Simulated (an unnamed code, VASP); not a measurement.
# GaN in VASP and in the unnamed code

Contents of INCAR:

```
  PREC = Accurate
  ENCUT = 520
  EDIFF = 1E-6
  ISMEAR = 0
  SIGMA = 0.05
  LREAL = F
  LASPH = T
  NELM = 60
  ALGO = Normal
  ISIF = 2
  LWAVE = F
  LCHARG = F
  GGA = PE
  NBANDS = 26
```

Contents of KPOINTS:

```
Automatic mesh
0
Gamma
  12 12 6
```

Contents of POSCAR:

```
GaN
1.0
    3.2184289164      0.0000000000      0.0000000000
   -1.6092144582      2.7872412019      0.0000000000
    0.0000000000      0.0000000000      5.2430304702
Ga N
2 2
Direct
    0.4148948675      0.6666666667      0.9991316875
    0.7482282008      0.3333333333      0.4991316875
    0.3333333333      0.6666666667      0.3758683125
    0.6666666667      0.3333333333      0.8758683125
```

Input for the unnamed code:

```yaml
crystal:
  lattice:
    - [3.2184289164, 0.0, 0.0]
    - [-1.6092144582, 2.7872412019, 0.0]
    - [0.0, 0.0, 5.2430304702]
  atoms:
    - { symbol: Ga, position: [0.4148948675, 0.6666666667, 0.9991316875] }
    - { symbol: Ga, position: [0.7482282008, 0.3333333333, 0.4991316875] }
    - { symbol: "N", position: [0.3333333333, 0.6666666667, 0.3758683125] }
    - { symbol: "N", position: [0.6666666667, 0.3333333333, 0.8758683125] }
basis:
  ecutwfc: 420
kpoints:
  mp_grid: { grid: [12, 12, 6] }
hamiltonian:
  xc: pbe
scf:
  occupations: { method: gaussian, width: 0.05 }
output:
  forces: true
  stress: true
  eigenvalues: true
```

Change from the starting cell: all Ga atoms moved +0.263 Å, as atom 1 along Cartesian [1 0 0].

Alike in both runs: task single point; functional PBE; k mesh 12 × 12 × 6; occupations gaussian, width 0.05 eV; no spin polarisation.

|  | VASP | unnamed code |
| --- | --- | --- |
| version | VASP 6.6.1 | unnamed code |
| potentials or method | VASP PAW PBE potentials, release 64 (Ga_d, N), cutoff 520 eV | scalar-relativistic, plane waves, PAW |
| valence electrons in the cell | 36 | 36 |

|  | VASP | unnamed code | unnamed code less VASP |
| --- | --- | --- | --- |
| gap on the k mesh at the Fermi level (eV) | 1.44 | 1.43 | -0.004 |
| least direct gap on the mesh (eV) | 1.44 | 1.43 | -0.004 |
| pressure (GPa) | 6.6 | 6.8 | +0.14 |
| traceless stress, the component that is largest in VASP (GPa) | -9.70 | -9.97 | -0.272 |
| rms of the force components (eV/Å) | 2.197 | 2.242 | +0.0450 |

Atom by atom the forces differ by 0.046 eV/Å (rms over components).

Cost of the runs:

- unnamed code: 11 s of wall time on 1 thread of an Intel Xeon 6975P-C (Granite Rapids), started by `dft run input.yaml --threads 1 --pin off --max-ram 2560MiB --backend cpu --events-out ev --progress --plain --runs-dir out`.

Each run was timed once on a host shared with other jobs, which can slow it. A time includes anything else that the run computed. The unnamed code was a development build.
